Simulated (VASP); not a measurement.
# SiC in VASP: single point with revPBE+D3(BJ)

Aim: the single point of SiC with revPBE+D3(BJ).

Program: VASP 6.6.1. These are calculated values, not measurements. Logs are shortened: lines on timing, memory, paths and dates and some standing lists are left out, and cuts for length are marked.

## Step 1: The cell of the first run

The cell holds a slab with vacuum, 2 atoms: a = 3.157 Å, b = 3.157 Å, c = 18.200 Å, α = 90.00°, β = 90.00°, γ = 120.00°.

## Step 2: Single point, revPBE+D3(BJ)

Input file INCAR:

```
  PREC = Accurate
  ENCUT = 520
  EDIFF = 1E-6
  ISMEAR = 0
  SIGMA = 0.04
  LREAL = False
  LASPH = True
  NELM = 120
  ALGO = Normal
  ISIF = 2
  LWAVE = False
  LCHARG = False
  LDIPOL = True
  IDIPOL = 3
  DIPOL = 0.5 0.5 0.601
  GGA = RE
  IVDW = 12
  NBANDS = 11
  GGA_COMPAT = False
  NELMDL = -8
```

Input file KPOINTS:

```
Automatic mesh
0
Gamma
  12 12 1
```

Input file POSCAR:

```
SiC
1.0
    3.1565706510      0.0000000000      0.0000000000
   -1.5782853255      2.7336703726      0.0000000000
    0.0000000000      0.0000000000     18.2000000000
Si C
1 1
Direct
    0.0000000000      0.0000000000      0.6009668837
    0.6666666667      0.3333333333      0.6012959762
```

Potentials or basis: VASP PAW PBE potentials, release 64 (Si, C).

Launch:

```
$ cat potpaw_PBE.64/Si/POTCAR potpaw_PBE.64/C/POTCAR > POTCAR
$ mpirun -np 1 vasp_std > vasp.out
```

OUTCAR:

```text
PREC = Accurate
   ENCUT = 520
   EDIFF = 1E-6
   ISMEAR = 0
   LREAL = False
   LASPH = True
   NELM = 120
   ISIF = 2
   GGA = RE
   IVDW = 12
   NELMDL = -8
 IVDW          = 12

 ion  position               nearest neighbor table
   1  0.000  0.000  0.601-   2 1.82   2 1.82   2 1.82
   2  0.667  0.333  0.601-   1 1.82   1 1.82   1 1.82

  LATTYP: Found a hexagonal cell.
 ALAT       =     3.1565706510
 C/A-ratio  =     5.7657508772

  Lattice vectors:

 A1 = (   3.1565706510,   0.0000000000,   0.0000000000)
 A2 = (  -1.5782853255,   2.7336703726,   0.0000000000)
 A3 = (   0.0000000000,   0.0000000000,  18.2000000000)

Analysis of symmetry for initial positions (statically):
=====================================================================
 Subroutine PRICEL returns:
 Original cell was already a primitive cell.

 Routine SETGRP: Setting up the symmetry group for a
 hexagonal supercell.

 Subroutine GETGRP returns: Found  6 space group operations
 (whereof  6 operations were pure point group operations)
 out of a pool of 24 trial point group operations.

The static configuration has the point symmetry C_3v.

Analysis of symmetry for dynamics (positions and initial velocities):
=====================================================================
 Subroutine PRICEL returns:
 Original cell was already a primitive cell.

 Routine SETGRP: Setting up the symmetry group for a
 hexagonal supercell.

 Subroutine GETGRP returns: Found  6 space group operations
 (whereof  6 operations were pure point group operations)
 out of a pool of 24 trial point group operations.

The dynamic configuration has the point symmetry C_3v.

 Subroutine INISYM returns: Found  6 space group operations
 (whereof  6 operations are pure point group operations),
 and found     1 'primitive' translations

----------------------------------------------------------------------------------------

                                     Primitive cell

  volume of cell :     157.0482

  direct lattice vectors                    reciprocal lattice vectors
     3.156570651  0.000000000  0.000000000     0.316799499  0.182904276  0.000000000
    -1.578285326  2.733670373  0.000000000     0.000000000  0.365808552  0.000000000
     0.000000000  0.000000000 18.200000000     0.000000000  0.000000000  0.054945055

  length of vectors
     3.156570651  3.156570651 18.200000000     0.365808552  0.365808552  0.054945055

  position of ions in fractional coordinates (direct lattice)
     0.000000000  0.000000000  0.600966884
     0.666666667  0.333333333  0.601295976

  ion indices of the primitive-cell ions
   primitive index   ion index
                 1           1
                 2           2

----------------------------------------------------------------------------------------

 KPOINTS: Automatic mesh

Automatic generation of k-mesh.
 Grid dimensions read from file:
 generate k-points for:   12   12    1

 Generating k-lattice:

  Cartesian coordinates                     Fractional coordinates (reciprocal lattice)
     0.026399958  0.015242023  0.000000000     0.083333333 -0.000000000  0.000000000
     0.000000000  0.030484046  0.000000000     0.000000000  0.083333333  0.000000000
     0.000000000  0.000000000  0.054945055     0.000000000  0.000000000  1.000000000

  Length of vectors
     0.030484046  0.030484046  0.054945055

  Shift w.r.t. Gamma in fractional coordinates (k-lattice)
     0.000000000  0.000000000  0.000000000

 Subroutine IBZKPT returns following result:
 ===========================================

 Found     19 irreducible k-points:

 Following reciprocal coordinates:
            Coordinates               Weight
  0.000000  0.000000  0.000000      1.000000
  0.083333  0.000000  0.000000      6.000000
  0.166667 -0.000000  0.000000      6.000000
  0.250000 -0.000000  0.000000      6.000000
  0.333333 -0.000000  0.000000      6.000000
  0.416667 -0.000000  0.000000      6.000000
[... 11 lines left out ...]
  0.333333  0.250000  0.000000     12.000000
  0.333333  0.333333  0.000000      2.000000
   k-points           NKPTS =     19   k-points in BZ     NKDIM =     19   number of bands    NBANDS=     11
   number of dos      NEDOS =    301   number of ions     NIONS =      2
   total plane-waves  NPLWV =  80640
   dimension x,y,z NGX =    24 NGY =   24 NGZ =  140
   dimension x,y,z NGXF=    48 NGYF=   48 NGZF=  280
   ions per type =               1   1
   NGX,Y,Z   is equivalent  to a cutoff of  12.64, 12.64, 12.79 a.u.
   NGXF,Y,Z  is equivalent  to a cutoff of  25.28, 25.28, 25.58 a.u.
 SYSTEM =  unknown system
   PREC   = accura    normal or accurate (medium, high low for compatibility)
   ISTART =      0    job   : 0-new  1-cont  2-samecut
   ICHARG =      2    charge: 1-file 2-atom 10-const
   ISPIN  =      1    spin polarized calculation?
   LNONCOLLINEAR =      F non collinear calculations
   LSORBIT =      F    spin-orbit coupling
   LASPH  =      T    aspherical Exc in radial PAW
   ENCUT  =  520.0 eV  38.22 Ry    6.18 a.u.   5.87  5.87 33.84*2*pi/ulx,y,z
   NELM   =    120;   NELMIN=  2; NELMDL= -8     # of ELM steps
   EDIFF  = 0.1E-05   stopping-criterion for ELM
   LREAL  =      F    real-space projection
   EDIFFG = 0.1E-04   stopping-criterion for IOM
   NSW    =      0    number of steps for IOM
   IBRION =     -1    ionic relax: 0-MD 1-quasi-New 2-CG
   NFREE  =      0    steps in history (QN), initial steepest desc. (CG)
   ISIF   =      2    stress and relaxation
   ISYM   =      2    0-nonsym 1-usesym 2-fastsym
   POTIM  = 0.5000    time-step for ionic-motion
   TEBEG  =    0.0;   TEEND  =   0.0 temperature during run
   PSTRESS=    0.0 pullay stress
   NELECT =       8.0000    total number of electrons
   NUPDOWN=      -1.0000    fix difference up-down
   EMIN   =  10.00;   EMAX   =-10.00  energy-range for DOS
   EFERMI =   0.00;   METHOD = LEGACY
   ISMEAR =     0;   SIGMA  =   0.04  broadening in eV -4-tet -1-fermi 0-gaus
   EFERMI_NEDOS =   21; number of points for ismear=-14 and -15
   IALGO  =     38    algorithm
   IMIX   =      4    mixing-type and parameters
     AMIX     =   0.40;   BMIX     =  1.00
     AMIX_MAG =   1.60;   BMIX_MAG =  1.00
  volume/ion in A,a.u.               =      78.52       529.91
  Fermi-wavevector in a.u.,A,eV,Ry     =   0.606867  1.146813  5.010863  0.368288
  Thomas-Fermi vector in A             =   1.661119
   LORBIT       =      0    0 simple, 1 ext, 2 COOP (PROOUT), +10 PAW based schemes
   GGA     = RE    functional components
   LHFCALC =     F    Hartree Fock is set to
   AEXX    =    0.0000 exact exchange contribution
   IVDW    =    12    specifies the selected vdW correction
   LEPSILON=     F    determine dielectric tensor
   LRPA    =     F    only Hartree local field effects (RPA)
 non-spin polarized calculation
 Gauss-broadening in eV      SIGMA  =   0.04
  energy-cutoff  :      520.00
  volume of cell :      157.05
 maximum number of plane-waves:      4254
 NGX is ok and might be reduce to    24
   NGX = 11   NGY = 11   NGZ = 67

 dipolmoment           0.000000      0.000000     -0.000000 electrons x Angstroem

 number of electron       8.0000001 magnetization

 dipolmoment           0.000000      0.000000      0.001324 electrons x Angstroem

 Free energy of the ion-electron system (eV)
  ---------------------------------------------------
  ext. energy  EPLUGINS =         0.00000000
  ---------------------------------------------------
  free energy    TOTEN  =       -13.52139130 eV

  energy without entropy =      -13.52139130  energy(sigma->0) =      -13.52139130

 E-fermi :  -3.0320     XC(G=0):  -2.3683

 val. band max:       -3.1977771804   @ k =   0.3333   0.3333   0.0000
 cond. band min:      -0.8113520182   @ k =   0.3333   0.3333   0.0000
 fundamental gap:      2.3864251622
 Fermi energy:        -3.0320323120

 k-point     1 :       0.0000    0.0000    0.0000
  band No.  band energies     occupation
      1     -16.6742      2.00000
      2      -6.7888      2.00000
      3      -4.6015      2.00000
      4      -4.6015      2.00000
      5      -0.2269      0.00000
      6       1.4509      0.00000
      7       1.7294      0.00000
      8       2.4900      0.00000
      9       3.1378      0.00000
     10       3.9121      0.00000
     11       3.9121      0.00000

 k-point     2 :       0.0833    0.0000    0.0000
  band No.  band energies     occupation
      1     -16.5652      2.00000
      2      -6.6745      2.00000
      3      -5.1103      2.00000
      4      -4.7328      2.00000
      5      -0.0185      0.00000
      6       1.5755      0.00000
      7       1.8869      0.00000
      8       2.6574      0.00000
      9       3.2372      0.00000
     10       3.6846      0.00000
     11       4.2603      0.00000

 k-point     3 :       0.1667   -0.0000    0.0000
  band No.  band energies     occupation
      1     -16.2420      2.00000
      2      -6.3357      2.00000
      3      -6.3061      2.00000
      4      -5.0579      2.00000
      5       0.4195      0.00000
      6       1.9205      0.00000
      7       2.2261      0.00000
      8       2.7410      0.00000
      9       3.3927      0.00000
     10       3.7046      0.00000
     11       4.5243      0.00000

 k-point     4 :       0.2500   -0.0000    0.0000
  band No.  band energies     occupation
      1     -15.7189      2.00000
      2      -7.7493      2.00000
      3      -5.7861      2.00000
      4      -5.4423      2.00000
      5       0.7672      0.00000
      6       2.0745      0.00000
      7       2.2607      0.00000
      8       3.1536      0.00000
      9       3.1952      0.00000
     10       4.4025      0.00000
     11       4.6898      0.00000

 k-point     5 :       0.3333   -0.0000    0.0000
  band No.  band energies     occupation
      1     -15.0329      2.00000
      2      -9.1858      2.00000
      3      -5.7774      2.00000
      4      -5.0646      2.00000
      5       0.6650      0.00000
      6       1.0232      0.00000
      7       2.7866      0.00000
      8       3.8122      0.00000
      9       4.1370      0.00000
     10       5.3427      0.00000
     11       5.5094      0.00000
[... 141 lines left out ...]
 k-point    16 :       0.4167    0.1667    0.0000
  band No.  band energies     occupation
      1     -13.6783      2.00000
      2     -10.7345      2.00000
      3      -7.4231      2.00000
      4      -3.6128      2.00000
      5      -0.6968      0.00000
      6       2.0740      0.00000
      7       4.8677      0.00000
      8       4.8968      0.00000
      9       6.1924      0.00000
     10       6.9018      0.00000
     11       7.1568      0.00000

 k-point    17 :       0.2500    0.2500    0.0000
  band No.  band energies     occupation
      1     -14.0920      2.00000
      2      -9.8958      2.00000
      3      -7.7705      2.00000
      4      -4.0548      2.00000
      5       0.0252      0.00000
      6       2.8388      0.00000
      7       4.1414      0.00000
      8       4.5031      0.00000
      9       5.4328      0.00000
     10       5.5915      0.00000
     11       6.0594      0.00000

 k-point    18 :       0.3333    0.2500    0.0000
  band No.  band energies     occupation
      1     -13.5539      2.00000
      2     -10.4427      2.00000
      3      -8.2525      2.00000
      4      -3.4557      2.00000
      5      -0.6256      0.00000
      6       3.2297      0.00000
      7       4.0868      0.00000
      8       4.9545      0.00000
      9       6.5394      0.00000
     10       6.7709      0.00000
     11       7.2234      0.00000

 k-point    19 :       0.3333    0.3333    0.0000
  band No.  band energies     occupation
      1     -13.3410      2.00000
      2     -10.4633      2.00000
      3      -8.6838      2.00000
      4      -3.1978      2.00000
      5      -0.8114      0.00000
      6       3.7153      0.00000
      7       3.7181      0.00000
      8       5.3978      0.00000
      9       7.0813      0.00000
     10       7.9199      0.00000
     11       8.0492      0.00000

------------------------ aborting loop because EDIFF is reached ----------------------------------------

 vacuum level on the upper side and lower side of the slab       (xc-potential included)        -0.176        -0.204

 Edisp (eV)   -0.50605

 E8    (eV) :    -0.3421

  FORCE on cell =-STRESS in cart. coord.  units (eV):
  Direction    XX          YY          ZZ          XY          YZ          ZX
  --------------------------------------------------------------------------------------
  -------------------------------------------------------------------------------------
  Total      -2.05447    -2.05447    -0.00808    -0.00000    -0.00000     0.00000
  in kB     -20.95931   -20.95931    -0.08247    -0.00000    -0.00000     0.00000
  external pressure =      -14.00 kB  Pullay stress =        0.00 kB

 VOLUME and BASIS-vectors are now :
 -----------------------------------------------------------------------------
  energy-cutoff  :      520.00
  volume of cell :      157.05
      direct lattice vectors                 reciprocal lattice vectors
     3.156570651  0.000000000  0.000000000     0.316799499  0.182904276  0.000000000
    -1.578285326  2.733670373  0.000000000     0.000000000  0.365808552  0.000000000
     0.000000000  0.000000000 18.200000000     0.000000000  0.000000000  0.054945055

 POSITION                                       TOTAL-FORCE (eV/Angst)
 -----------------------------------------------------------------------------------
      0.00000      0.00000     10.93760        -0.000000      0.000000      0.033780
      1.57829      0.91122     10.94359         0.000000     -0.000000     -0.033780
 -----------------------------------------------------------------------------------
    total drift:                                0.000000      0.000000      0.000042

  FREE ENERGIE OF THE ION-ELECTRON SYSTEM (eV)
  ---------------------------------------------------
  free  energy   TOTEN  =       -14.0274412631 eV

  energy  without entropy=      -14.0274412631  energy(sigma->0) =      -14.02744126

 vacuum level on the upper side and lower side of the slab         1.652         1.623
```

It took 93 s on 1 thread of Intel Xeon 8259CL, shared host; peak memory 0.28 GiB.

Results:

- Free energy: -14.0274 eV
- Largest force: 0.034 eV/Å
- Band gap on the k mesh: 2.39 eV
- Dispersion energy per atom: -0.253 eV

Forces in eV/Å, atoms in the order of the input:
```
Si   0.000  0.000  0.034
C    0.000  0.000 -0.034
```

Caveat: the PAW data sets were made with another functional, which shifts forces and pressure a little.
